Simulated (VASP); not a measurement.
# LiBe (P4/mmm) in VASP: further runs, part 2 of 2

VASP 6.6.1. The steps go on from the part before.

### Step 4. Single point, PBE

This run uses another cell than the first one, of 7.92 Å³/atom.

The input, INCAR:

```
SYSTEM = LiBe
PREC     = Accurate       ! precision mode
ENCUT    = 520            ! plane-wave cutoff, eV
EDIFF    = 1E-7           ! SCF threshold, eV
ISMEAR   = -1             ! smearing method
SIGMA    = 0.1            ! smearing width, eV
LREAL    = .FALSE.        ! projectors in reciprocal space
LASPH    = .TRUE.         ! aspherical terms in the spheres
NELM     = 80             ! most SCF steps
ALGO     = Normal         ! electronic algorithm
ISIF     = 2              ! what is computed and relaxed
LWAVE    = .FALSE.        ! write WAVECAR
LCHARG   = .FALSE.        ! write CHGCAR
GGA      = PE             ! functional
NBANDS   = 10             ! bands
```

The input, KPOINTS:

```
regular mesh
0
G
  18 18 13
  0 0 0
```

The input, POSCAR:

```
LiBe
1.0
    2.0720886353      0.0000000000      0.0000000000
    0.0000000000      2.0720886353      0.0000000000
    0.0000000000      0.0000000000      3.6890861847
Li Be
1 1
Direct
    0.0000000000      0.0000000000      0.0000000000
    0.5000000000      0.5000000000      0.5000000000
```

Potentials or basis: VASP PAW PBE potentials, release 64 (Li_sv, Be).

Run with:

```console
$ cat potpaw_PBE.64/Li_sv/POTCAR potpaw_PBE.64/Be/POTCAR > POTCAR
$ mpirun -np 1 vasp_std > vasp.out
```

OUTCAR:

```text
SYSTEM = LiBe
   PREC = Accurate
   ENCUT = 520
   EDIFF = 1E-7
   ISMEAR = -1
   LREAL = .FALSE.
   LASPH = .TRUE.
   NELM = 80
   ISIF = 2
   GGA = PE

 ion  position               nearest neighbor table
   1  0.000  0.000  0.000-   2 2.36   2 2.36   2 2.36   2 2.36   2 2.36   2 2.36   2 2.36   2 2.36

   2  0.500  0.500  0.500-   1 2.36   1 2.36   1 2.36   1 2.36   1 2.36   1 2.36   1 2.36   1 2.36

  LATTYP: Found a simple tetragonal cell.
 ALAT       =     2.0720886353
 C/A-ratio  =     1.7803708402

  Lattice vectors:

 A1 = (   2.0720886353,   0.0000000000,   0.0000000000)
 A2 = (   0.0000000000,   2.0720886353,   0.0000000000)
 A3 = (   0.0000000000,   0.0000000000,   3.6890861847)

Analysis of symmetry for initial positions (statically):
=====================================================================
 Subroutine PRICEL returns:
 Original cell was already a primitive cell.

 Routine SETGRP: Setting up the symmetry group for a
 simple tetragonal supercell.

 Subroutine GETGRP returns: Found 16 space group operations
 (whereof 16 operations were pure point group operations)
 out of a pool of 16 trial point group operations.

The static configuration has the point symmetry D_4h.

Analysis of symmetry for dynamics (positions and initial velocities):
=====================================================================
 Subroutine PRICEL returns:
 Original cell was already a primitive cell.

 Routine SETGRP: Setting up the symmetry group for a
 simple tetragonal supercell.

 Subroutine GETGRP returns: Found 16 space group operations
 (whereof 16 operations were pure point group operations)
 out of a pool of 16 trial point group operations.

The dynamic configuration has the point symmetry D_4h.

 Subroutine INISYM returns: Found 16 space group operations
 (whereof 16 operations are pure point group operations),
 and found     1 'primitive' translations

[... 118 lines left out ...]
   LORBIT       =      0    0 simple, 1 ext, 2 COOP (PROOUT), +10 PAW based schemes
   GGA     = PE    functional components
   LHFCALC =     F    Hartree Fock is set to
   AEXX    =    0.0000 exact exchange contribution
   IVDW    =     0    specifies the selected vdW correction
   LEPSILON=     F    determine dielectric tensor
   LRPA    =     F    only Hartree local field effects (RPA)
 non-spin polarized calculation
  energy-cutoff  :      520.00
  volume of cell :       15.84
 maximum number of plane-waves:       444
 NGX is ok and might be reduce to    16

 number of electron       4.9999994 magnetization

 Free energy of the ion-electron system (eV)
  ---------------------------------------------------
  ext. energy  EPLUGINS =         0.00000000
  ---------------------------------------------------
  free energy    TOTEN  =        -4.59439492 eV

  energy without entropy =       -4.58004080  energy(sigma->0) =       -4.58721786

 E-fermi :   5.1437     XC(G=0): -10.2113

 val. band max:        5.1395708054   @ k =   0.3889   0.3889   0.4615
 cond. band min:       5.1438861688   @ k =   0.5000   0.2778   0.0000
 fundamental gap:      0.0043153633
 Fermi energy:         5.1437119570

 k-point     1 :       0.0000    0.0000    0.0000
  band No.  band energies     occupation
      1     -40.1042      2.00000
      2      -2.7467      2.00000
      3       2.7932      2.00000
      4      10.6135      0.00000
      5      21.7585      0.00000
      6      21.7585      0.00000
      7      27.2016      0.00000
      8      27.7311      0.00000
      9      30.9541      0.00000
     10      30.9541      0.00000
[... 287 lines left out ...]
 k-point    24 :       0.3333    0.1111    0.0000
  band No.  band energies     occupation
      1     -39.8573      2.00000
      2       0.0066      2.00000
      3       6.9661      0.00000
      4       7.2706      0.00000
      5      14.2982      0.00000
      6      18.3998      0.00000
      7      21.1578      0.00000
      8      23.4677      0.00000
      9      31.0975      0.00000
     10      32.5965      0.00000

 [... further k-points ...]

------------------------ aborting loop because EDIFF is reached ----------------------------------------

  FORCE on cell =-STRESS in cart. coord.  units (eV):
  Direction    XX          YY          ZZ          XY          YZ          ZX
  --------------------------------------------------------------------------------------
  -------------------------------------------------------------------------------------
  Total        2.9756841      2.9756841      2.9859159      0.0000000      0.0000000     -0.0000000
  in kB      300.9968524    300.9968524    302.0318124      0.0000000      0.0000000     -0.0000000
  external PRESSURE =     301.3418391 kB  Pullay stress =       0.0000000 kB

 VOLUME and BASIS-vectors are now :
 -----------------------------------------------------------------------------
  energy-cutoff  :      520.00
  volume of cell :       15.84
      direct lattice vectors                 reciprocal lattice vectors
     2.072088635  0.000000000  0.000000000     0.482604838  0.000000000  0.000000000
     0.000000000  2.072088635  0.000000000     0.000000000  0.482604838  0.000000000
     0.000000000  0.000000000  3.689086185     0.000000000  0.000000000  0.271069840

 POSITION                                       TOTAL-FORCE (eV/Angst)
 -----------------------------------------------------------------------------------
      0.00000      0.00000      0.00000         0.000000      0.000000      0.000000
      1.03604      1.03604      1.84454         0.000000      0.000000      0.000000
 -----------------------------------------------------------------------------------
    total drift:                               -0.000000      0.000000      0.000000

  FREE ENERGIE OF THE ION-ELECTRON SYSTEM (eV)
  ---------------------------------------------------
  free  energy   TOTEN  =        -4.5943949202 eV

  energy  without entropy=       -4.5800408015  energy(sigma->0) =       -4.58721786
```

stdout:

```text
POSCAR found type information on POSCAR LiBe
 POSCAR found :  2 types and       2 ions
 scaLAPACK will be used
 LDA part: xc-table for (Slater+PW92), standard interpolation
 POSCAR, INCAR and KPOINTS ok, starting setup
 FFT: planning ... GRIDC
 FFT: planning ... GRID_SOFT
 FFT: planning ... GRID
 WAVECAR not read
 entering main loop
```

Run time: 17 s. Hardware: 1 thread of Intel Xeon 8481C, shared host; peak memory 0.17 GiB.

What came out:

```yaml
Free_energy: -4.5944 eV
Band_gap_on_the_k_mesh: zero (an odd number of electrons rules out a gap without spin polarisation)
```

Caveat: the cutoff is under 1.25 times the usual one of these potentials, so pressure, stress and relaxed cells hold a basis-set (Pulay) error.

### Step 5. The runs side by side

```tsv
cell	gap on the mesh (eV)
a = 2.131, b = 2.131, c = 3.777 Å, 2 atoms	none
a = 2.210, b = 2.210, c = 3.896 Å, 2 atoms	none
a = 2.072, b = 2.072, c = 3.689 Å, 2 atoms	none
```

Alike in all rows: task single point; level PBE; potentials or basis VASP PAW PBE potentials, release 64 (Li_sv, Be); no spin polarisation; k mesh 18 × 18 × 13; cutoff (eV) 520; smearing fermi-dirac 0.1 eV.

Caveats: the cutoff is under 1.25 times the usual one of these potentials, so pressure, stress and relaxed cells hold a basis-set (Pulay) error.

Absolute energies hang on the potentials; compare differences alone.

The gap in the log of VASP goes by the Fermi energy; the results here count the filled bands.